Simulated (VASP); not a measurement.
Write the native input for VASP 6.6.1 that does the following.

```yaml
Task: single point
Functional: PBE
Potentials_or_basis: VASP PAW PBE potentials, release 64 (Mn_pv)
Cutoff: 520 eV
k_mesh: 12 × 12 × 12
Occupations: fermi-dirac, width 0.1 eV
Spin: no spin polarisation
Dipole_correction: no
Further_INCAR_settings: ALGO = Normal; EDIFF = 1e-06; NBANDS = 12
```

The structure of Mn lies in POSCAR:

```
Mn
1.0
    0.0000000000      1.7500000000      1.7500000000
    1.7500000000      0.0000000000      1.7500000000
    1.7500000000      1.7500000000      0.0000000000
Mn
1
Direct
    0.0000000000      0.0000000000      0.0000000000
```

These files were run (other wordings do the same):

INCAR

```
ALGO     = Normal         # electronic algorithm
EDIFF    = 1E-6           # SCF threshold, eV
ENCUT    = 520            # plane-wave cutoff, eV
GGA      = PE             # functional
ISIF     = 2              # what is computed and relaxed
ISMEAR   = -1             # smearing method
LASPH    = T              # aspherical terms in the spheres
LCHARG   = T              # write CHGCAR
LELF     = T              # ELF
LREAL    = F              # projectors in reciprocal space
LVHAR    = T            
LWAVE    = F              # write WAVECAR
NBANDS   = 12             # bands
NELM     = 80             # most SCF steps
PREC     = Accurate       # precision mode
SIGMA    = 0.1            # smearing width, eV
```

KPOINTS

```
k-points
0
Gamma
  12 12 12
```

Potentials or basis: VASP PAW PBE potentials, release 64 (Mn_pv).

Launch:

```sh
$ cat potpaw_PBE.64/Mn_pv/POTCAR > POTCAR
$ mpirun -np 1 vasp_std > vasp.out
```

Results of the run:

| Property | Result |
| --- | --- |
| Pressure | 0.8 GPa |

Caveat: the run has no spin polarisation.

Wall time 9.7 s on 1 thread of AMD EPYC 7R43 64-Core Processor (Zen 3) (shared host), peak memory 0.09 GiB.
